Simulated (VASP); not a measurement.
# CoSi (R3) in VASP: single point with PBE

Aim: the single point of CoSi with PBE.

Program: VASP 6.6.1. These are calculated values, not measurements. Logs are shortened: lines on timing, memory, paths and dates and some standing lists are left out, and cuts for length are marked.

## Step 1: The cell of the first run

Symmetry: R3, No. 146, trigonal system. The conventional cell has a = 6.266 Å, b = 6.266 Å, c = 7.674 Å, α = 90.00°, β = 90.00°, γ = 120.00°. Within 2.9 Å of Co (site symmetry 3) lie 7 Si at 2.21 to 2.55 Å and 6 Co at 2.56 to 2.83 Å. Within 3.0 Å of Co (site symmetry 1) lie 7 Si at 2.30 to 2.40 Å and 6 Co at 2.56 to 2.83 Å. Within 2.9 Å of Si (site symmetry 3) lie 7 Co at 2.21 to 2.39 Å and 6 Si at 2.71 to 2.82 Å. Within 3.1 Å of Si (site symmetry 1) lie 7 Co at 2.33 to 2.55 Å and 6 Si at 2.69 to 2.82 Å.

## Step 2: Single point, PBE (atoms displaced along a vibrational mode)

File INCAR:

```
PREC = Accurate
ENCUT = 520
EDIFF = 1E-6
ISMEAR = 0
SIGMA = 0.15
LREAL = F
LASPH = T
NELM = 60
ALGO = Normal
ISIF = 2
LWAVE = F
LCHARG = F
GGA = PE
NBANDS = 36
```

File KPOINTS:

```
regular mesh
0
Gamma
  10 10 10
```

File POSCAR:

```
CoSi
1.0
    4.4308490675      0.0000000000      0.0000000000
    0.0000000000      4.4308490675      0.0000000000
    0.0000000000      0.0000000000      4.4308490675
Co Si
4 4
Direct
    0.1254735521      0.1254735521      0.1254735521
    0.3482181481      0.8604149559      0.6632352006
    0.6632352006      0.3482181481      0.8604149559
    0.8604149559      0.6632352006      0.3482181481
    0.8369932544      0.8369932544      0.8369932544
    0.6536124569      0.1628570288      0.3521150728
    0.3521150728      0.6536124569      0.1628570288
    0.1628570288      0.3521150728      0.6536124569
```

Potentials or basis: VASP PAW PBE potentials, release 64 (Co, Si).

The run is started by

```bash
$ cat potpaw_PBE.64/Co/POTCAR potpaw_PBE.64/Si/POTCAR > POTCAR
$ mpirun -np 1 vasp_std > vasp.out
```

OUTCAR:

```text
PREC = Accurate
   ENCUT = 520
   EDIFF = 1E-6
   ISMEAR = 0
   LREAL = F
   LASPH = T
   NELM = 60
   ISIF = 2
   GGA = PE

 ion  position               nearest neighbor table
   1  0.125  0.125  0.125-   5 2.21   6 2.33   7 2.33   8 2.33   7 2.55   8 2.55   6 2.55   3 2.56
                             4 2.56   2 2.56   2 2.83   4 2.83   3 2.83
   2  0.348  0.860  0.663-   5 2.30   8 2.33   6 2.35   5 2.39   7 2.40   8 2.40   7 2.40   1 2.56
                             4 2.72   3 2.72   4 2.80   3 2.80   1 2.83
   3  0.663  0.348  0.860-   5 2.30   6 2.33   7 2.35   5 2.39   8 2.40   6 2.40   8 2.40   1 2.56
                             4 2.72   2 2.72   4 2.80   2 2.80   1 2.83
   4  0.860  0.663  0.348-   5 2.30   7 2.33   8 2.35   5 2.39   6 2.40   7 2.40   6 2.40   1 2.56
                             3 2.72   2 2.72   2 2.80   3 2.80   1 2.83
   5  0.837  0.837  0.837-   1 2.21   2 2.30   3 2.30   4 2.30   3 2.39   4 2.39   2 2.39   6 2.71
                             7 2.71   8 2.71   6 2.82   8 2.82   7 2.82
   6  0.654  0.163  0.352-   1 2.33   3 2.33   2 2.35   4 2.40   3 2.40   4 2.40   1 2.55   8 2.69
                             7 2.69   5 2.71   7 2.75   8 2.75   5 2.82
   7  0.352  0.654  0.163-   1 2.33   4 2.33   3 2.35   2 2.40   4 2.40   2 2.40   1 2.55   8 2.69
                             6 2.69   5 2.71   8 2.75   6 2.75   5 2.82
   8  0.163  0.352  0.654-   1 2.33   2 2.33   4 2.35   3 2.40   2 2.40   3 2.40   1 2.55   7 2.69
                             6 2.69   5 2.71   7 2.75   6 2.75   5 2.82

  LATTYP: Found a simple cubic cell.
 ALAT       =     4.4308490675

  Lattice vectors:

 A1 = (   4.4308490675,   0.0000000000,   0.0000000000)
 A2 = (   0.0000000000,   4.4308490675,   0.0000000000)
 A3 = (   0.0000000000,   0.0000000000,   4.4308490675)

Analysis of symmetry for initial positions (statically):
=====================================================================
 Subroutine PRICEL returns:
 Original cell was already a primitive cell.

 Routine SETGRP: Setting up the symmetry group for a
 simple cubic supercell.

 Subroutine GETGRP returns: Found  3 space group operations
 (whereof  3 operations were pure point group operations)
 out of a pool of 48 trial point group operations.

The static configuration has the point symmetry C_3 .

Analysis of symmetry for dynamics (positions and initial velocities):
=====================================================================
 Subroutine PRICEL returns:
 Original cell was already a primitive cell.

 Routine SETGRP: Setting up the symmetry group for a
 simple cubic supercell.

 Subroutine GETGRP returns: Found  3 space group operations
 (whereof  3 operations were pure point group operations)
 out of a pool of 48 trial point group operations.

The dynamic configuration has the point symmetry C_3 .

 Subroutine INISYM returns: Found  3 space group operations
 (whereof  3 operations are pure point group operations),
 and found     1 'primitive' translations

----------------------------------------------------------------------------------------

                                     Primitive cell

  volume of cell :      86.9883

  direct lattice vectors                    reciprocal lattice vectors
     4.430849067  0.000000000  0.000000000     0.225690378  0.000000000  0.000000000
     0.000000000  4.430849067  0.000000000     0.000000000  0.225690378  0.000000000
     0.000000000  0.000000000  4.430849067     0.000000000  0.000000000  0.225690378

  length of vectors
     4.430849067  4.430849067  4.430849067     0.225690378  0.225690378  0.225690378

  position of ions in fractional coordinates (direct lattice)
     0.125473552  0.125473552  0.125473552
     0.348218148  0.860414956  0.663235201
     0.663235201  0.348218148  0.860414956
     0.860414956  0.663235201  0.348218148
     0.836993254  0.836993254  0.836993254
     0.653612457  0.162857029  0.352115073
     0.352115073  0.653612457  0.162857029
     0.162857029  0.352115073  0.653612457

  ion indices of the primitive-cell ions
   primitive index   ion index
                 1           1
                 2           2
                 3           3
                 4           4
                 5           5
                 6           6
                 7           7
                 8           8

----------------------------------------------------------------------------------------

 KPOINTS: regular mesh

Automatic generation of k-mesh.
 Grid dimensions read from file:
 generate k-points for:   10   10   10

 Generating k-lattice:

  Cartesian coordinates                     Fractional coordinates (reciprocal lattice)
     0.022569038  0.000000000  0.000000000     0.100000000  0.000000000  0.000000000
     0.000000000  0.022569038  0.000000000     0.000000000  0.100000000  0.000000000
     0.000000000  0.000000000  0.022569038     0.000000000  0.000000000  0.100000000

  Length of vectors
     0.022569038  0.022569038  0.022569038

  Shift w.r.t. Gamma in fractional coordinates (k-lattice)
     0.000000000  0.000000000  0.000000000

 Subroutine IBZKPT returns following result:
 ===========================================

 Found    172 irreducible k-points:

 Following reciprocal coordinates:
            Coordinates               Weight
  0.000000  0.000000  0.000000      1.000000
  0.100000  0.000000  0.000000      6.000000
  0.200000  0.000000  0.000000      6.000000
  0.300000  0.000000  0.000000      6.000000
  0.400000  0.000000  0.000000      6.000000
  0.500000  0.000000  0.000000      3.000000
[... 16 lines left out ...]
  0.200000  0.200000  0.000000      6.000000
 -0.200000  0.200000  0.000000      6.000000
 [... further k-points ...]
   k-points           NKPTS =    172   k-points in BZ     NKDIM =    172   number of bands    NBANDS=     36
   number of dos      NEDOS =    301   number of ions     NIONS =      8
   total plane-waves  NPLWV =  46656
   dimension x,y,z NGX =    36 NGY =   36 NGZ =   36
   dimension x,y,z NGXF=    72 NGYF=   72 NGZF=   72
   ions per type =               4   4
   NGX,Y,Z   is equivalent  to a cutoff of  13.51, 13.51, 13.51 a.u.
   NGXF,Y,Z  is equivalent  to a cutoff of  27.01, 27.01, 27.01 a.u.
 SYSTEM =  unknown system
   PREC   = accura    normal or accurate (medium, high low for compatibility)
   ISTART =      0    job   : 0-new  1-cont  2-samecut
   ICHARG =      2    charge: 1-file 2-atom 10-const
   ISPIN  =      1    spin polarized calculation?
   LNONCOLLINEAR =      F non collinear calculations
   LSORBIT =      F    spin-orbit coupling
   LASPH  =      T    aspherical Exc in radial PAW
   ENCUT  =  520.0 eV  38.22 Ry    6.18 a.u.   8.24  8.24  8.24*2*pi/ulx,y,z
   NELM   =     60;   NELMIN=  2; NELMDL= -5     # of ELM steps
   EDIFF  = 0.1E-05   stopping-criterion for ELM
   LREAL  =      F    real-space projection
   EDIFFG = 0.1E-04   stopping-criterion for IOM
   NSW    =      0    number of steps for IOM
   IBRION =     -1    ionic relax: 0-MD 1-quasi-New 2-CG
   NFREE  =      0    steps in history (QN), initial steepest desc. (CG)
   ISIF   =      2    stress and relaxation
   ISYM   =      2    0-nonsym 1-usesym 2-fastsym
   POTIM  = 0.5000    time-step for ionic-motion
   TEBEG  =    0.0;   TEEND  =   0.0 temperature during run
   PSTRESS=    0.0 pullay stress
   NELECT =      52.0000    total number of electrons
   NUPDOWN=      -1.0000    fix difference up-down
   EMIN   =  10.00;   EMAX   =-10.00  energy-range for DOS
   EFERMI =   0.00;   METHOD = LEGACY
   ISMEAR =     0;   SIGMA  =   0.15  broadening in eV -4-tet -1-fermi 0-gaus
   EFERMI_NEDOS =   21; number of points for ismear=-14 and -15
   IALGO  =     38    algorithm
   IMIX   =      4    mixing-type and parameters
     AMIX     =   0.40;   BMIX     =  1.00
     AMIX_MAG =   1.60;   BMIX_MAG =  1.00
  volume/ion in A,a.u.               =      10.87        73.38
  Fermi-wavevector in a.u.,A,eV,Ry     =   1.379079  2.606080 25.876342  1.901858
  Thomas-Fermi vector in A             =   2.504081
   LORBIT       =      0    0 simple, 1 ext, 2 COOP (PROOUT), +10 PAW based schemes
   GGA     = PE    functional components
   LHFCALC =     F    Hartree Fock is set to
   AEXX    =    0.0000 exact exchange contribution
   IVDW    =     0    specifies the selected vdW correction
   LEPSILON=     F    determine dielectric tensor
   LRPA    =     F    only Hartree local field effects (RPA)
 non-spin polarized calculation
 Gauss-broadening in eV      SIGMA  =   0.15
  energy-cutoff  :      520.00
  volume of cell :       86.99
 maximum number of plane-waves:      2367
 NGX is ok and might be reduce to    36
   NGX = 17   NGY = 17   NGZ = 17

 number of electron      51.9999999 magnetization

 Free energy of the ion-electron system (eV)
  ---------------------------------------------------
  ext. energy  EPLUGINS =         0.00000000
  ---------------------------------------------------
  free energy    TOTEN  =       -54.40637731 eV

  energy without entropy =      -54.38816199  energy(sigma->0) =      -54.39726965

 E-fermi :  12.1500     XC(G=0): -12.8627

 val. band max:       12.1402411283   @ k =   0.0000   0.0000   0.0000
 cond. band min:      12.1969583099   @ k =  -0.4000   0.5000   0.4000
 fundamental gap:      0.0567171816
 Fermi energy:        12.1500095102

 k-point     1 :       0.0000    0.0000    0.0000
  band No.  band energies     occupation
      1      -1.5675      2.00000
      2       3.7928      2.00000
      3       3.9920      2.00000
      4       3.9920      2.00000
      5       6.6215      2.00000
      6       6.6215      2.00000
[... 28 lines left out ...]
     35      15.7864      0.00000
     36      16.9653      0.00000

 k-point     2 :       0.1000    0.0000    0.0000
  band No.  band energies     occupation
      1      -1.4931      2.00000
      2       3.3006      2.00000
      3       3.9717      2.00000
      4       4.4059      2.00000
      5       6.2601      2.00000
      6       6.6737      2.00000
[... 28 lines left out ...]
     35      16.0357      0.00000
     36      17.2324      0.00000
[... 817 lines left out ...]
     35      16.8585      0.00000
     36      17.1418      0.00000

 k-point    24 :      -0.2000    0.2000    0.0000
  band No.  band energies     occupation
      1      -0.9774      2.00000
      2       2.4223      2.00000
      3       3.4544      2.00000
      4       5.0687      2.00000
      5       6.0368      2.00000
      6       6.5201      2.00000
[... 28 lines left out ...]
     35      16.8645      0.00000
     36      16.9869      0.00000

 [... further k-points ...]
[... 5 lines left out ...]
  --------------------------------------------------------------------------------------
  -------------------------------------------------------------------------------------
  Total        0.8599631      0.8599631      0.8599631     -0.1776793     -0.1776793     -0.1776793
  in kB       15.8390654     15.8390654     15.8390654     -3.2725522     -3.2725522     -3.2725522
  external PRESSURE =      15.8390654 kB  Pullay stress =       0.0000000 kB

 VOLUME and BASIS-vectors are now :
 -----------------------------------------------------------------------------
  energy-cutoff  :      520.00
  volume of cell :       86.99
      direct lattice vectors                 reciprocal lattice vectors
     4.430849067  0.000000000  0.000000000     0.225690378  0.000000000  0.000000000
     0.000000000  4.430849067  0.000000000     0.000000000  0.225690378  0.000000000
     0.000000000  0.000000000  4.430849067     0.000000000  0.000000000  0.225690378

 POSITION                                       TOTAL-FORCE (eV/Angst)
 -----------------------------------------------------------------------------------
      0.55595      0.55595      0.55595         1.233133      1.233133      1.233133
      1.54290      3.81237      2.93870         0.448258     -0.354517     -1.127578
      2.93870      1.54290      3.81237        -1.127578      0.448258     -0.354517
      3.81237      2.93870      1.54290        -0.354517     -1.127578      0.448258
      3.70859      3.70859      3.70859         0.070442      0.070442      0.070442
      2.89606      0.72159      1.56017         0.141000     -0.183496     -0.227242
      1.56017      2.89606      0.72159        -0.227242      0.141000     -0.183496
      0.72159      1.56017      2.89606        -0.183496     -0.227242      0.141000
 -----------------------------------------------------------------------------------
    total drift:                                0.000079      0.000079      0.000076

  FREE ENERGIE OF THE ION-ELECTRON SYSTEM (eV)
  ---------------------------------------------------
  free  energy   TOTEN  =       -54.4063773087 eV

  energy  without entropy=      -54.3881619904  energy(sigma->0) =      -54.39726965
```

It took 12 min on 1 thread of Intel Xeon 8259CL, shared host; peak memory 0.51 GiB.

What came out:

```
Free energy            : -54.4064 eV
Pressure               : 1.6 GPa
Largest force          : 2.136 eV/Å
Band gap on the k mesh : zero (bands 26 and 27 overlap by 0.16 eV)
```

Forces in eV/Å, atoms in the order of the input:
```
Co   1.233  1.233  1.233
Co   0.448 -0.355 -1.128
Co  -1.128  0.448 -0.355
Co  -0.355 -1.128  0.448
Si   0.070  0.070  0.070
Si   0.141 -0.183 -0.227
Si  -0.227  0.141 -0.183
Si  -0.183 -0.227  0.141
```

Caveat: the cell differs from its parent crystal (atoms displaced along a vibrational mode); the run has no spin polarisation; forces of over 1 eV/Å act on the atoms, so gaps and moduli don't describe the material at rest.
